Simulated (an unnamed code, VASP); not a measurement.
## Two plane-wave programs on ZnHgO2

The input POSCAR:

```
ZnHgO2
1.0
    3.2584852089      0.0000000000      0.0000000000
    0.0000000000      3.2584852089      0.0000000000
    0.0000000000      0.0000000000      5.0870597866
Zn O Hg
1 2 1
Direct
    0.0000000000      0.0000000000      0.0000000000
    0.0000000000      0.5000000000      0.2034319238
    0.5000000000      0.0000000000      0.7965680762
    0.5000000000      0.5000000000      0.5000000000
```

The input INCAR.step1:

```
SYSTEM = ZnHgO2
  ALGO = Normal
  EDIFF = 1E-5
  ENCUT = 660
  GGA = PE
  GGA_COMPAT = .False.
  ISMEAR = -1
  LASPH = .True.
  LCHARG = .False.
  LREAL = .False.
  LWAVE = .True.
  NBANDS = 30
  NELM = 120
  PREC = Accurate
  SIGMA = 0.02
```

File INCAR.step2:

```
SYSTEM = ZnHgO2
  ALGO = Normal
  EDIFF = 1E-6
  ENCUT = 660
  GGA_COMPAT = .False.
  ISIF = 2
  ISMEAR = -1
  ISTART = 1
  LASPH = .True.
  LCHARG = .True.
  LELF = .True.
  LMIXTAU = .True.
  LREAL = .False.
  LVHAR = .True.
  LWAVE = .False.
  METAGGA = R2SCAN
  NBANDS = 30
  NELM = 120
  PREC = Accurate
  SIGMA = 0.02
```

Contents of KPOINTS:

```
k-points
0
Gamma
  6 6 4
  0 0 0
```

Input for the unnamed code:

```yaml
crystal:
  lattice:
    - [3.2584852089, 0.0, 0.0]
    - [0.0, 3.2584852089, 0.0]
    - [0.0, 0.0, 5.0870597866]
  atoms:
    - { symbol: Zn, position: [0.0, 0.0, 0.0] }
    - { symbol: O, position: [0.0, 0.5, 0.2034319238] }
    - { symbol: Hg, position: [0.5, 0.5, 0.5] }
    - { symbol: O, position: [0.5, 0.0, 0.7965680762] }
kpoints:
  mp_grid: { grid: [6, 6, 4] }
hamiltonian:
  xc: r2scan
scf:
  occupations: { method: fermi_dirac, width: 0.02 }
  n_extra_bands: 5
output:
  forces: true
  stress: true
  eigenvalues: true
```

Alike in both runs: task single point; functional r2SCAN; k mesh 6 × 6 × 4; occupations fermi-dirac, width 0.02 eV; no spin polarisation.

|  | VASP | unnamed code |
| --- | --- | --- |
| version | VASP 6.6.1 | unnamed code |
| potentials or method | VASP PAW PBE potentials, release 64 (Zn, O, Hg_sv_GW) | plane waves, PAW |
| plane-wave cutoff (eV) | 660 | 500 |
| valence electrons in the cell | 44 | 44 |

The unnamed code gave:

* pressure (GPa): 8.8
* rms of the force components (eV/Å): 0.019

Task: Which values does VASP return?

Result: Pressure (GPa): 9.0; rms of the force components (eV/Å): 0.010.

VASP's potentials were made for PBE, not for r2SCAN.

Neither program's run includes spin-orbit coupling.

Time and hardware:

|  | unnamed code | VASP |
| --- | --- | --- |
| wall time | 6.1 s | not given |
| run on | 2 threads | 1 core |
| processor | Arm Neoverse V1 | Intel Xeon Platinum 8259CL (Skylake/Cascade Lake) |
| launch command | `dft run input.yaml --threads 2 --pin off --max-ram 2764MiB --backend cpu --events-out ev --progress --plain --runs-dir out` | `mpirun -np 1 vasp_std > vasp.out` |

Each time is that of a single run on a shared host, so it is rough. A time includes anything else that the run computed. The unnamed code was a development build.
